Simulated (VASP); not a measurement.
## Pd4CO: single point with LDA

System: Pd4CO, a slab with vacuum.

```
CELL_PARAMETERS angstrom
2.71455 0.00000 0.00000
0.00000 2.71455 0.00000
0.00000 0.00000 25.90842
ATOMIC_POSITIONS crystal
Pd 0.50000 0.50000 0.32808
Pd 0.00000 0.00000 0.40217
Pd 0.50000 0.50000 0.47689
Pd 0.00000 0.00000 0.55425
C 0.00000 0.00000 0.62520
O 0.00000 0.00000 0.66927
```

```
Program                : VASP 6.6.1
Task                   : single point
Functional             : LDA
Potentials or basis    : VASP PAW LDA potentials, release 64 (Pd_sv_GW, C_h, O_h)
Cutoff                 : 1000 eV
k mesh                 : 11 × 11 × 1
Occupations            : gaussian, width 0.1 eV
Spin                   : no spin polarisation
Dipole correction      : yes
Further INCAR settings : ALGO = Normal; EDIFF = 1e-06; NBANDS = 50; NELMDL = -8
```

```
Largest force          : 0.225 eV/Å
Band gap on the k mesh : zero (bands 41 and 42 overlap by 1.15 eV)
```

Forces on the atoms (eV/Å):
```
Pd   0.000  0.000  0.144
Pd   0.000  0.000 -0.177
Pd   0.000  0.000  0.005
Pd   0.000  0.000 -0.025
C    0.000  0.000 -0.173
O    0.000  0.000  0.225
```

Levels at points of the mesh, in eV from the Fermi level:
```csv
k point,band 39,band 40,band 41,band 42,band 43,band 44,band 45,band 46
"(0.00, 0.00, 0.00)",-0.90,-0.53,-0.44,0.00,0.01,0.01,2.00,4.46
```

It took 43 min on 1 thread of Intel(R) Xeon(R) Platinum 8488C (Sapphire Rapids), with other jobs on the host, peak memory 0.66 GiB.
